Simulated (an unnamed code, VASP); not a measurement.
# Fe in VASP and in the unnamed code

The input INCAR:

```
SYSTEM = Fe
PREC = Accurate
ENCUT = 600
EDIFF = 1E-6
ISMEAR = 0
SIGMA = 0.01
LREAL = .False.
LASPH = .True.
NELM = 120
ALGO = Normal
ISIF = 2
LWAVE = .False.
LCHARG = .False.
GGA = CA
NBANDS = 10
GGA_COMPAT = .False.
```

KPOINTS

```
regular mesh
0
Gamma
  16 16 16
  0 0 0
```

Contents of POSCAR:

```
Fe
1.0
   -1.3498227879      1.3498227879      1.3498227879
    1.3498227879     -1.3498227879      1.3498227879
    1.3498227879      1.3498227879     -1.3498227879
Fe
1
Direct
    0.0000000000      0.0000000000      0.0000000000
```

Input for the unnamed code:

```yaml
crystal:
  lattice:
    - [-1.3498227879, 1.3498227879, 1.3498227879]
    - [1.3498227879, -1.3498227879, 1.3498227879]
    - [1.3498227879, 1.3498227879, -1.3498227879]
  atoms:
    - { symbol: Fe, position: [0.0, 0.0, 0.0] }
hamiltonian:
  xc: lda
  pseudopotentials:
    kind: paw
    paw:
      Fe: "pseudopotentials/Fe.paw"
basis:
  ecutwfc: 420
  fft_grid_basis: typed
kpoints:
  mp_grid: { grid: [16, 16, 16], shift: [0, 0, 0] }
magnetization:
  spin_polarized: false
scf:
  occupations: { method: gaussian, width: 0.01 }
  lower_state_search: "off"
output:
  stress: true
```

Alike in both runs: task single point; functional LDA; k mesh 16 × 16 × 16; occupations gaussian, width 0.01 eV; no spin polarisation.

```csv
,VASP,unnamed code
version,VASP 6.6.1,unnamed code
potentials or method,"VASP PAW LDA potentials, release 64 (Fe), cutoff 600 eV","plane waves (420 eV) with PAW, scalar-relativistic"
valence electrons in the cell,8,16
```

|  | VASP | unnamed code | unnamed code less VASP |
| --- | --- | --- | --- |
| pressure (GPa) | -1.5 | -1.1 | +0.37 |

LDA's correlation is that of Perdew and Zunger in VASP and of Perdew and Wang (1992) in the unnamed code. VASP's potentials hold 8 valence electrons a cell and the unnamed code's 16, so a difference there can come from the potentials and not from the codes.

Time and hardware:

- unnamed code: 0.67 s of wall time on 2 threads of an Arm Neoverse V2, started by `dft run input.yaml --threads 2 --pin off --max-ram 5120MiB --backend cpu --events-out ev --progress --plain --runs-dir out`.

Each run was timed once on a shared host, so it is rough. A run may also have computed things that aren't shown. The unnamed code was a development build.
